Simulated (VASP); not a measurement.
# LiHF2 (C2/m) in VASP: notebook

The runs below take LiHF2 through relaxation of cell and atoms, single point, with LDA.

Everything below comes from runs of VASP 6.6.1. Logs are shortened: lines on timing, memory, paths and dates and some standing lists are left out, and cuts for length are marked.

**1. The cell of the first run**

It takes space group C2/m (No. 12, monoclinic). Conventional cell: a = 5.095 Å, b = 3.070 Å, c = 4.903 Å, α = 90.00°, β = 121.02°, γ = 90.00°. Within 2.6 Å of Li (site symmetry 2/m) lie 6 F at 2.00 to 2.04 Å and 2 H at 2.45 Å. Within 1.5 Å of H (site symmetry 2/m) lie 2 F at 1.14 Å. Within 1.5 Å of F (site symmetry m) lie 1 H at 1.14 Å.

**2. Relaxation of cell and atoms, LDA**

The input, INCAR:

```
PREC     = Accurate       # precision mode
ENCUT    = 600            # plane-wave cutoff, eV
EDIFF    = 1E-6           # SCF threshold, eV
ISMEAR   = 0              # smearing method
SIGMA    = 0.02           # smearing width, eV
LREAL    = F              # projectors in reciprocal space
LASPH    = T              # aspherical terms in the spheres
NELM     = 100            # most SCF steps
ALGO     = Normal         # electronic algorithm
ISIF     = 3              # what is computed and relaxed
LWAVE    = F              # write WAVECAR
LCHARG   = F              # write CHGCAR
GGA      = CA             # functional
IBRION   = 2              # ionic algorithm
NSW      = 100            # ionic steps
EDIFFG   = -0.005         # ionic threshold
```

The input, KPOINTS:

```
regular mesh
0
Gamma
  10 10 6
```

The input, POSCAR:

```
LiHF2
1.0
    2.5474960000     -1.5348990000      0.0000000000
    2.5474960000      1.5348990000      0.0000000000
   -2.5269440000      0.0000000000      4.2015200000
Li H F
1 1 2
Direct
    0.0000000000      0.0000000000      0.0000000000
    0.0000000000      0.0000000000      0.5000000000
    0.2098030000      0.2098030000      0.7507020000
    0.7901970000      0.7901970000      0.2492980000
```

Potentials or basis: VASP PAW LDA potentials, release 64 (Li_sv, H, F).

Started as:

```
cat potpaw_LDA.64/Li_sv/POTCAR potpaw_LDA.64/H/POTCAR potpaw_LDA.64/F/POTCAR > POTCAR
mpirun -np 1 vasp_std > vasp.out
```

OUTCAR:

```text
PREC = Accurate
   ENCUT = 600
   EDIFF = 1E-6
   ISMEAR = 0
   LREAL = F
   LASPH = T
   NELM = 100
   ISIF = 3
   GGA = CA
   IBRION = 2
   NSW = 100
   EDIFFG = -0.005

 ion  position               nearest neighbor table
   1  0.000  0.000  0.000-   3 2.00   4 2.00   4 2.04   4 2.04   3 2.04   3 2.04
   2  0.000  0.000  0.500-   3 1.14   4 1.14
   3  0.210  0.210  0.751-   2 1.14   1 2.00   1 2.04   1 2.04
   4  0.790  0.790  0.249-   2 1.14   1 2.00   1 2.04   1 2.04

  LATTYP: Found a base centered monoclinic cell.
 ALAT       =     5.0949920000
 B/A-ratio  =     0.6025128204
 C/A-ratio  =     0.9622936342
 COS(beta)  =    -0.5154000998

  Lattice vectors:

 A1 = (   2.5474960000,  -1.5348990000,   0.0000000000)
 A2 = (   2.5474960000,   1.5348990000,   0.0000000000)
 A3 = (  -2.5269440000,   0.0000000000,   4.2015200000)

Analysis of symmetry for initial positions (statically):
=====================================================================
 Subroutine PRICEL returns:
 Original cell was already a primitive cell.

 Routine SETGRP: Setting up the symmetry group for a
 base centered monoclinic supercell.

 Subroutine GETGRP returns: Found  4 space group operations
 (whereof  4 operations were pure point group operations)
 out of a pool of  4 trial point group operations.

The static configuration has the point symmetry C_2h.

Analysis of symmetry for dynamics (positions and initial velocities):
=====================================================================
 Subroutine PRICEL returns:
 Original cell was already a primitive cell.

 Routine SETGRP: Setting up the symmetry group for a
 base centered monoclinic supercell.

 Subroutine GETGRP returns: Found  4 space group operations
 (whereof  4 operations were pure point group operations)
 out of a pool of  4 trial point group operations.

The dynamic configuration has the point symmetry C_2h.

 Subroutine INISYM returns: Found  4 space group operations
 (whereof  4 operations are pure point group operations),
 and found     1 'primitive' translations

----------------------------------------------------------------------------------------

                                     Primitive cell

  volume of cell :      32.8571

  direct lattice vectors                    reciprocal lattice vectors
     2.547496000 -1.534899000  0.000000000     0.196271162 -0.325754333  0.118044478
     2.547496000  1.534899000  0.000000000     0.196271162  0.325754333  0.118044478
    -2.526944000  0.000000000  4.201520000     0.000000000  0.000000000  0.238009101

  length of vectors
     2.974163884  2.974163884  4.902878368     0.398211945  0.398211945  0.238009101

  position of ions in fractional coordinates (direct lattice)
     0.000000000  0.000000000  0.000000000
     0.000000000  0.000000000  0.500000000
     0.209803000  0.209803000  0.750702000
     0.790197000  0.790197000  0.249298000

  ion indices of the primitive-cell ions
   primitive index   ion index
                 1           1
                 2           2
                 3           3
                 4           4

----------------------------------------------------------------------------------------

 KPOINTS: regular mesh

Automatic generation of k-mesh.
 Grid dimensions read from file:
 generate k-points for:   10   10    6

 Generating k-lattice:

  Cartesian coordinates                     Fractional coordinates (reciprocal lattice)
     0.019627116 -0.032575433  0.011804448     0.100000000 -0.000000000  0.000000000
     0.019627116  0.032575433  0.011804448    -0.000000000  0.100000000  0.000000000
     0.000000000  0.000000000  0.039668184     0.000000000  0.000000000  0.166666667

  Length of vectors
     0.039821195  0.039821195  0.039668184

  Shift w.r.t. Gamma in fractional coordinates (k-lattice)
     0.000000000  0.000000000  0.000000000

 Subroutine IBZKPT returns following result:
 ===========================================

 Found    172 irreducible k-points:

 Following reciprocal coordinates:
            Coordinates               Weight
  0.000000  0.000000  0.000000      1.000000
  0.100000 -0.000000  0.000000      4.000000
  0.200000 -0.000000  0.000000      4.000000
  0.300000 -0.000000  0.000000      4.000000
  0.400000 -0.000000 -0.000000      4.000000
  0.500000  0.000000  0.000000      2.000000
[... 16 lines left out ...]
  0.300000  0.300000  0.000000      2.000000
  0.400000  0.300000 -0.000000      4.000000
 [... further k-points ...]
   k-points           NKPTS =    172   k-points in BZ     NKDIM =    172   number of bands    NBANDS=     13
   number of dos      NEDOS =    301   number of ions     NIONS =      4
   total plane-waves  NPLWV =  23040
   dimension x,y,z NGX =    24 NGY =   24 NGZ =   40
   dimension x,y,z NGXF=    48 NGYF=   48 NGZF=   80
   ions per type =               1   1   2
   NGX,Y,Z   is equivalent  to a cutoff of  13.42, 13.42, 13.56 a.u.
   NGXF,Y,Z  is equivalent  to a cutoff of  26.83, 26.83, 27.13 a.u.
 SYSTEM =  unknown system
   PREC   = accura    normal or accurate (medium, high low for compatibility)
   ISTART =      0    job   : 0-new  1-cont  2-samecut
   ICHARG =      2    charge: 1-file 2-atom 10-const
   ISPIN  =      1    spin polarized calculation?
   LNONCOLLINEAR =      F non collinear calculations
   LSORBIT =      F    spin-orbit coupling
   LASPH  =      T    aspherical Exc in radial PAW
   ENCUT  =  600.0 eV  44.10 Ry    6.64 a.u.   5.94  5.94  9.79*2*pi/ulx,y,z
   NELM   =    100;   NELMIN=  2; NELMDL= -5     # of ELM steps
   EDIFF  = 0.1E-05   stopping-criterion for ELM
   LREAL  =      F    real-space projection
   EDIFFG = -.5E-02   stopping-criterion for IOM
   NSW    =    100    number of steps for IOM
   IBRION =      2    ionic relax: 0-MD 1-quasi-New 2-CG
   NFREE  =      1    steps in history (QN), initial steepest desc. (CG)
   ISIF   =      3    stress and relaxation
   ISYM   =      2    0-nonsym 1-usesym 2-fastsym
   POTIM  = 0.5000    time-step for ionic-motion
   TEBEG  =    0.0;   TEEND  =   0.0 temperature during run
   PSTRESS=    0.0 pullay stress
   NELECT =      18.0000    total number of electrons
   NUPDOWN=      -1.0000    fix difference up-down
   EMIN   =  10.00;   EMAX   =-10.00  energy-range for DOS
   EFERMI =   0.00;   METHOD = LEGACY
   ISMEAR =     0;   SIGMA  =   0.02  broadening in eV -4-tet -1-fermi 0-gaus
   EFERMI_NEDOS =   21; number of points for ismear=-14 and -15
   IALGO  =     38    algorithm
   IMIX   =      4    mixing-type and parameters
     AMIX     =   0.40;   BMIX     =  1.00
     AMIX_MAG =   1.60;   BMIX_MAG =  1.00
  volume/ion in A,a.u.               =       8.21        55.43
  Fermi-wavevector in a.u.,A,eV,Ry     =   1.339540  2.531364 24.413858  1.794368
  Thomas-Fermi vector in A             =   2.467924
   LORBIT       =      0    0 simple, 1 ext, 2 COOP (PROOUT), +10 PAW based schemes
   GGA     = CA    functional components
   LHFCALC =     F    Hartree Fock is set to
   AEXX    =    0.0000 exact exchange contribution
   IVDW    =     0    specifies the selected vdW correction
   LEPSILON=     F    determine dielectric tensor
   LRPA    =     F    only Hartree local field effects (RPA)
 conjugate gradient relaxation of ions
 non-spin polarized calculation
 Gauss-broadening in eV      SIGMA  =   0.02
  energy-cutoff  :      600.00
  volume of cell :       32.86
 maximum number of plane-waves:      1112
   NGX = 11   NGY = 11   NGZ = 19

--------------------------------------- Ionic step        1  -------------------------------------------

 number of electron      17.9999991 magnetization

 Free energy of the ion-electron system (eV)
  ---------------------------------------------------
  ext. energy  EPLUGINS =         0.00000000
  ---------------------------------------------------
  free energy    TOTEN  =       -19.74452158 eV

  energy without entropy =      -19.74452158  energy(sigma->0) =      -19.74452158

 E-fermi :  -2.8386     XC(G=0):  -9.9666

 val. band max:       -3.0618854258   @ k =   0.2000   0.2000   0.3333
 cond. band min:       5.0943460532   @ k =   0.0000   0.0000   0.0000
 fundamental gap:      8.1562314790
 Fermi energy:        -2.8386131656

 k-point     1 :       0.0000    0.0000    0.0000
  band No.  band energies     occupation
      1     -42.4881      2.00000
      2     -23.6713      2.00000
      3     -22.0830      2.00000
      4      -8.4625      2.00000
      5      -3.4332      2.00000
      6      -3.3958      2.00000
      7      -3.3111      2.00000
      8      -3.2844      2.00000
      9      -3.1754      2.00000
     10       5.0943      0.00000
     11       9.3249      0.00000
     12      14.2849      0.00000
[... 869 lines left out ...]
  FREE ENERGIE OF THE ION-ELECTRON SYSTEM (eV)
  ---------------------------------------------------
  free  energy   TOTEN  =       -19.8019022376 eV

  energy  without entropy=      -19.8019022376  energy(sigma->0) =      -19.80190224

[... ionic steps 4 to 51 ...]

--------------------------------------- Ionic step       52  -------------------------------------------

 number of electron      18.0000008 magnetization

------------------------ aborting loop because EDIFF is reached ----------------------------------------

  FORCE on cell =-STRESS in cart. coord.  units (eV):
  Direction    XX          YY          ZZ          XY          YZ          ZX
  --------------------------------------------------------------------------------------
  -------------------------------------------------------------------------------------
  Total        0.0090878     -0.0110582     -0.0010571      0.0000000      0.0000000      0.0062152
  in kB        0.4715481     -0.5737920     -0.0548537      0.0000000      0.0000000      0.3224955
  external PRESSURE =      -0.0523659 kB  Pullay stress =       0.0000000 kB
[... 61 lines left out ...]
  energy  without entropy=      -19.8355811883  energy(sigma->0) =      -19.83558119

--------------------------------------- Ionic step       54  -------------------------------------------

 number of electron      18.0000009 magnetization

 Free energy of the ion-electron system (eV)
  ---------------------------------------------------
  ext. energy  EPLUGINS =         0.00000000
  ---------------------------------------------------
  free energy    TOTEN  =       -19.83558942 eV

  energy without entropy =      -19.83558942  energy(sigma->0) =      -19.83558942

 E-fermi :  -2.4939     XC(G=0): -10.2471

 val. band max:       -2.5818648652   @ k =   0.0000   0.0000   0.5000
 cond. band min:       5.6705030948   @ k =   0.0000   0.0000   0.0000
 fundamental gap:      8.2523679600
 Fermi energy:        -2.4938985126

 k-point     1 :       0.0000    0.0000    0.0000
  band No.  band energies     occupation
      1     -41.7877      2.00000
      2     -23.4829      2.00000
      3     -21.9302      2.00000
      4      -8.5348      2.00000
      5      -2.9745      2.00000
      6      -2.9709      2.00000
      7      -2.9257      2.00000
      8      -2.8069      2.00000
      9      -2.8039      2.00000
     10       5.6705      0.00000
     11      10.4241      0.00000
     12      14.6832      0.00000
[... 400 lines left out ...]
  FREE ENERGIE OF THE ION-ELECTRON SYSTEM (eV)
  ---------------------------------------------------
  free  energy   TOTEN  =       -19.8355894228 eV

  energy  without entropy=      -19.8355894228  energy(sigma->0) =      -19.83558942

 reached required accuracy - stopping structural energy minimisation
```

Wall time 21 min (1 thread of Intel Xeon Platinum 8375C at 2.90GHz (Ice Lake), shared host); peak memory 0.23 GiB.

Results:

- Free energy: -19.8356 eV
- Relaxed volume: 7.72 Å³/atom
- Relaxed cell: a = 2.868 Å, b = 2.868 Å, c = 5.409 Å, α = 121.22°, β = 121.22°, γ = 60.00°
- Space group after relaxing (to 0.05 Å): C2/m (No. 12)
- Energy gained by relaxing: 22.8 meV/atom
- Ionic steps: 54
- Pressure after relaxing: 0.0 GPa
- Band gap on the k mesh: 8.25 eV, indirect (least direct gap 8.47 eV)

Step by step:
```
step  energy change (eV)  largest force (eV/Å)  pressure (GPa)  volume (Å³)
   1              0.0000                0.2936           -4.02        32.86
   3             -0.0574                0.4153           -0.91        30.26
   5             -0.0652                0.0186            1.21        29.75
   7             -0.0777                0.0824           -0.03        29.93
   9             -0.0794                0.2046            0.66        29.95
  11             -0.0806                0.1750            0.59        29.99
  13             -0.0845                0.0460            0.08        30.18
  15             -0.0852                0.0962           -0.17        30.27
  17             -0.0876                0.0243            0.08        30.44
  19             -0.0881                0.0306            0.15        30.56
  21             -0.0888                0.1094            0.45        30.59
  23             -0.0898                0.0636            0.14        30.71
  25             -0.0901                0.0313           -0.03        30.80
  27             -0.0901                0.0150           -0.08        30.79
  29             -0.0901                0.0137           -0.05        30.75
  31             -0.0902                0.0078            0.13        30.69
  33             -0.0903                0.0763           -0.01        30.68
  35             -0.0903                0.0416            0.07        30.68
  37             -0.0905                0.0226            0.12        30.69
  39             -0.0905                0.0447            0.30        30.70
  41             -0.0906                0.0134            0.17        30.71
  43             -0.0908                0.0056            0.00        30.80
  45             -0.0909                0.0264           -0.03        30.88
  47             -0.0910                0.0055           -0.14        30.92
  49             -0.0910                0.0066            0.01        30.88
  51             -0.0911                0.0091           -0.01        30.88
  53             -0.0911                0.0056            0.00        30.88
  54             -0.0911                0.0002            0.01        30.87
```

Final structure:
```
Li H F
1.0
     2.47382   -1.43420   -0.22350
     2.47382    1.43420   -0.22350
    -2.83438    0.00000    4.60664
Li H F
1 1 2
Direct
  0.00000 0.00000 0.00000
  0.00000 0.00000 0.50000
  0.17908 0.17908 0.76264
  0.82092 0.82092 0.23736
```

Caveat: the cutoff is under 1.25 times the usual one of these potentials, so pressure, stress and relaxed cells hold a basis-set (Pulay) error. A k mesh can miss the band edges.

[end of part 1 of 2]
